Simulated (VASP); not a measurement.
# B3As4 (Immm) in VASP: single point with PBE

Aim: the single point of B3As4 with PBE.

Program: VASP 6.6.1. These are calculated values, not measurements. Logs are shortened: lines on timing, memory, paths and dates and some standing lists are left out, and cuts for length are marked.

## 1. The cell of the first run

Symmetry: Immm, No. 71, orthorhombic system. The conventional cell has a = 5.461 Å, b = 5.885 Å, c = 6.388 Å, α = 90.00°, β = 90.00°, γ = 90.00°. B (site symmetry 2mm) has 1 B at 1.66 Å and 4 As at 2.24 Å within 2.3 Å. B (site symmetry mmm) has 8 As at 2.56 Å and 8 B at 3.30 to 3.50 Å within 3.6 Å. As (site symmetry -1) has 6 B at 2.24 to 3.09 Å and 6 As at 2.73 to 3.19 Å within 3.2 Å.

The cell was generated, and may not be a known phase.

## 2. Single point, PBE

The input, INCAR:

```
PREC = Accurate
ENCUT = 500
EDIFF = 1E-6
ISMEAR = 0
SIGMA = 0.2
LREAL = False
LASPH = True
NELM = 120
ALGO = Normal
ISIF = 2
LWAVE = False
LCHARG = False
GGA = PE
NBANDS = 24
GGA_COMPAT = False
```

The input, KPOINTS:

```
Automatic mesh
0
Gamma
  4 4 4
```

The input, POSCAR:

```
B3As4
1.0
   -2.9426862015      2.7302758999      3.1939110349
    2.9426862015     -2.7302758999      3.1939110349
    2.9426862015      2.7302758999     -3.1939110349
B As
3 4
Direct
    0.1517150568      0.0000000000      0.1517150568
    0.8482849432      0.0000000000      0.8482849432
    0.5000000000      0.5000000000      0.0000000000
    0.0000000000      0.0000000000      0.5000000000
    0.5000000000      0.0000000000      0.0000000000
    0.0000000000      0.5000000000      0.0000000000
    0.5000000000      0.5000000000      0.5000000000
```

Potentials or basis: VASP PAW PBE potentials, release 64 (B, As).

Run with:

```sh
> cat potpaw_PBE.64/B/POTCAR potpaw_PBE.64/As/POTCAR > POTCAR
> mpirun -np 1 vasp_std > vasp.out
```

OUTCAR:

```text
PREC = Accurate
   ENCUT = 500
   EDIFF = 1E-6
   ISMEAR = 0
   LREAL = False
   LASPH = True
   NELM = 120
   ISIF = 2
   GGA = PE

 ion  position               nearest neighbor table
   1  0.152  0.000  0.152-   2 1.66   4 2.24   5 2.24   7 2.24   6 2.24
   2  0.848  0.000  0.848-   1 1.66   4 2.24   5 2.24   6 2.24   7 2.24
   3  0.500  0.500  0.000-
   4  0.000  0.000  0.500-   1 2.24   2 2.24   5 2.73   5 2.73
   5  0.500  0.000  0.000-   1 2.24   2 2.24   4 2.73   4 2.73
   6  0.000  0.500  0.000-   1 2.24   2 2.24   7 2.73   7 2.73
   7  0.500  0.500  0.500-   2 2.24   1 2.24   6 2.73   6 2.73

  LATTYP: Found a body centered orthorhombic cell.
 ALAT       =     5.4605517998
 B/A-ratio  =     1.0777981088
 C/A-ratio  =     1.1698125581

  Lattice vectors:

 A1 = (   2.9426862015,  -2.7302758999,  -3.1939110349)
 A2 = (  -2.9426862015,   2.7302758999,  -3.1939110349)
 A3 = (   2.9426862015,   2.7302758999,   3.1939110349)

Analysis of symmetry for initial positions (statically):
=====================================================================
 Subroutine PRICEL returns:
 Original cell was already a primitive cell.

 Routine SETGRP: Setting up the symmetry group for a
 body centered orthorhombic supercell.

 Subroutine GETGRP returns: Found  8 space group operations
 (whereof  8 operations were pure point group operations)
 out of a pool of  8 trial point group operations.

The static configuration has the point symmetry D_2h.

Analysis of symmetry for dynamics (positions and initial velocities):
=====================================================================
 Subroutine PRICEL returns:
 Original cell was already a primitive cell.

 Routine SETGRP: Setting up the symmetry group for a
 body centered orthorhombic supercell.

 Subroutine GETGRP returns: Found  8 space group operations
 (whereof  8 operations were pure point group operations)
 out of a pool of  8 trial point group operations.

The dynamic configuration has the point symmetry D_2h.

 Subroutine INISYM returns: Found  8 space group operations
 (whereof  8 operations are pure point group operations),
 and found     1 'primitive' translations

----------------------------------------------------------------------------------------

                                     Primitive cell

[... 95 lines left out ...]
   EDIFFG = 0.1E-04   stopping-criterion for IOM
   NSW    =      0    number of steps for IOM
   IBRION =     -1    ionic relax: 0-MD 1-quasi-New 2-CG
   NFREE  =      0    steps in history (QN), initial steepest desc. (CG)
   ISIF   =      2    stress and relaxation
   ISYM   =      2    0-nonsym 1-usesym 2-fastsym
   POTIM  = 0.5000    time-step for ionic-motion
   TEBEG  =    0.0;   TEEND  =   0.0 temperature during run
   PSTRESS=    0.0 pullay stress
   NELECT =      29.0000    total number of electrons
   NUPDOWN=      -1.0000    fix difference up-down
   EMIN   =  10.00;   EMAX   =-10.00  energy-range for DOS
   EFERMI =   0.00;   METHOD = LEGACY
   ISMEAR =     0;   SIGMA  =   0.20  broadening in eV -4-tet -1-fermi 0-gaus
   EFERMI_NEDOS =   21; number of points for ismear=-14 and -15
   IALGO  =     38    algorithm
   IMIX   =      4    mixing-type and parameters
     AMIX     =   0.40;   BMIX     =  1.00
     AMIX_MAG =   1.60;   BMIX_MAG =  1.00
  volume/ion in A,a.u.               =      14.66        98.95
  Fermi-wavevector in a.u.,A,eV,Ry     =   1.074228  2.029996 15.700653  1.153965
  Thomas-Fermi vector in A             =   2.210050
   LORBIT       =      0    0 simple, 1 ext, 2 COOP (PROOUT), +10 PAW based schemes
   GGA     = PE    functional components
   LHFCALC =     F    Hartree Fock is set to
   AEXX    =    0.0000 exact exchange contribution
   IVDW    =     0    specifies the selected vdW correction
   LEPSILON=     F    determine dielectric tensor
   LRPA    =     F    only Hartree local field effects (RPA)
 non-spin polarized calculation
 Gauss-broadening in eV      SIGMA  =   0.20
  energy-cutoff  :      500.00
  volume of cell :      102.64
 maximum number of plane-waves:      2629
 NGX is ok and might be reduce to    40

 number of electron      29.0000000 magnetization

 Free energy of the ion-electron system (eV)
  ---------------------------------------------------
  ext. energy  EPLUGINS =         0.00000000
  ---------------------------------------------------
  free energy    TOTEN  =       -32.76687988 eV

  energy without entropy =      -32.72957080  energy(sigma->0) =      -32.74822534

 E-fermi :   6.0109     XC(G=0): -10.6965

 val. band max:        5.9485020128   @ k =   0.2500   0.5000   0.0000
 cond. band min:       6.0180698686   @ k =   0.5000   0.5000   0.0000
 fundamental gap:      0.0695678557
 Fermi energy:         6.0109379459

 k-point     1 :       0.0000    0.0000    0.0000
  band No.  band energies     occupation
      1      -9.2813      2.00000
      2      -4.5496      2.00000
      3      -4.0183      2.00000
      4      -3.1605      2.00000
      5      -1.6415      2.00000
      6      -1.2947      2.00000
[... 475 lines left out ...]
     23      11.1230      0.00000
     24      11.8621      0.00000

------------------------ aborting loop because EDIFF is reached ----------------------------------------

  FORCE on cell =-STRESS in cart. coord.  units (eV):
  Direction    XX          YY          ZZ          XY          YZ          ZX
  --------------------------------------------------------------------------------------
  -------------------------------------------------------------------------------------
  Total        0.3380051      0.0549752      0.3242704      0.0000000      0.0000000      0.0000000
  in kB        5.2759484      0.8581120      5.0615632      0.0000000      0.0000000      0.0000000
  external PRESSURE =       3.7318745 kB  Pullay stress =       0.0000000 kB

 VOLUME and BASIS-vectors are now :
 -----------------------------------------------------------------------------
  energy-cutoff  :      500.00
  volume of cell :      102.64
      direct lattice vectors                 reciprocal lattice vectors
    -2.942686201  2.730275900  3.193911035     0.000000000  0.183131675  0.156547880
     2.942686201 -2.730275900  3.193911035     0.169912782  0.000000000  0.156547880
     2.942686201  2.730275900 -3.193911035     0.169912782  0.183131675  0.000000000

 POSITION                                       TOTAL-FORCE (eV/Angst)
 -----------------------------------------------------------------------------------
      0.00000      0.82845      0.00000        -0.000000     -0.010128      0.000000
      0.00000      4.63210      0.00000        -0.000000      0.010128      0.000000
      0.00000      0.00000      3.19391        -0.000000      0.000000     -0.000000
      1.47134      1.36514     -1.59696        -0.000000      0.000000      0.000000
     -1.47134      1.36514      1.59696        -0.000000      0.000000     -0.000000
      1.47134     -1.36514      1.59696         0.000000      0.000000     -0.000000
      1.47134      1.36514      1.59696         0.000000      0.000000      0.000000
 -----------------------------------------------------------------------------------
    total drift:                                0.000000     -0.000000      0.000000

  FREE ENERGIE OF THE ION-ELECTRON SYSTEM (eV)
  ---------------------------------------------------
  free  energy   TOTEN  =       -32.7668798772 eV

  energy  without entropy=      -32.7295707990  energy(sigma->0) =      -32.74822534
```

It took 27 s on 1 thread of Intel Xeon 8481C, shared host; peak memory 0.24 GiB.

Results:

```yaml
Free_energy: -32.7669 eV
Pressure: 0.4 GPa
Largest_force: 0.010 eV/Å
Band_gap_on_the_k_mesh: zero (an odd number of electrons rules out a gap without spin polarisation)
```

Forces on the atoms (eV/Å):
```
B    0.000 -0.010  0.000
B    0.000  0.010  0.000
B    0.000  0.000  0.000
As   0.000  0.000  0.000
As   0.000  0.000  0.000
As   0.000  0.000  0.000
As   0.000  0.000  0.000
```

Levels at points of the mesh, in eV from the Fermi level:
| k point | band 12 | band 13 | band 14 | band 15 | band 16 | band 17 |
| --- | --- | --- | --- | --- | --- | --- |
| (0.00, 0.00, 0.00) | -3.92 | -2.31 | -0.77 | 0.24 | 3.29 | 3.40 |
| (0.50, 0.00, 0.00) | -2.16 | -1.19 | -0.93 | -0.40 | 0.19 | 0.73 |
| (0.00, 0.50, 0.00) | -2.95 | -1.75 | -1.28 | -0.14 | -0.13 | 0.97 |
| (0.50, 0.50, 0.00) | -1.30 | -1.27 | -1.15 | -0.60 | 0.01 | 0.37 |
| (0.50, 0.50, 0.50) | -1.40 | -0.45 | 0.36 | 0.82 | 1.23 | 1.40 |

Caveat: the k points lie up to 0.38 Å⁻¹ apart, too coarse for converged energies and pressures of a metal; an odd number of electrons without spin polarisation forces a metal; a magnetic or distorted state may lie lower.

The gap in the log of VASP goes by the Fermi energy; the results here count the filled bands.